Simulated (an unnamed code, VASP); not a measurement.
**GdSi3 in VASP and in the unnamed code**

```xyz
8
Lattice="4.1428 0.0000 4.1428 0.0000 4.1428 4.1428 0.0000 0.0000 8.2856" Properties=species:S:1:pos:R:3 pbc="T T T"
Gd    0.0000    0.0000    0.0000
Gd    0.0000    0.0000    4.1428
Si    0.0000    2.0714    2.0714
Si    2.0714    2.0714    8.2856
Si    2.0714    0.0000    2.0714
Si    0.0000    2.0714    6.2142
Si    2.0714    2.0714    4.1428
Si    2.0714    0.0000    6.2142
```

Alike in both runs: task single point; functional PBE; k mesh 8 × 8 × 4; occupations gaussian, width 0.05 eV; collinear spin.

```csv
,VASP,unnamed code
version,VASP 6.6.1,unnamed code
potentials or method,"VASP PAW PBE potentials, release 64 (Gd, Si)","scalar-relativistic, plane waves, PAW"
plane-wave cutoff (eV),520,420
valence electrons in the cell,60,60
```

VASP gave:

```
gap on the k mesh at the Fermi level (eV)                     : none
pressure (GPa)                                                : 0.0
net moment per atom (μB)                                      : 0.00
size of the moment on the site where the two differ most (μB) : 6.68
```

Q: What did the unnamed code give for the same quantities?

A: gap on the k mesh at the Fermi level (eV): none; pressure (GPa): 0.0; net moment per atom (μB): 0.00; size of the moment on the site where the two differ most (μB): 6.83.

Site moments also hang on the region over which each program counts them. A gap of «none» marks a metal or a gap that the smearing closes.

Spin-orbit coupling is off throughout.

Run times:

- unnamed code: 10 s of wall time on 2 threads of an Arm Neoverse V1, started by `dft run input.yaml --threads 2 --pin off --max-ram 2662MiB --backend cpu --events-out ev --progress --plain --runs-dir out`.

Each run was timed once on a host shared with other jobs, which can slow it. A time includes anything else that the run computed. The unnamed code was a development build. These times show the scale of the cost.
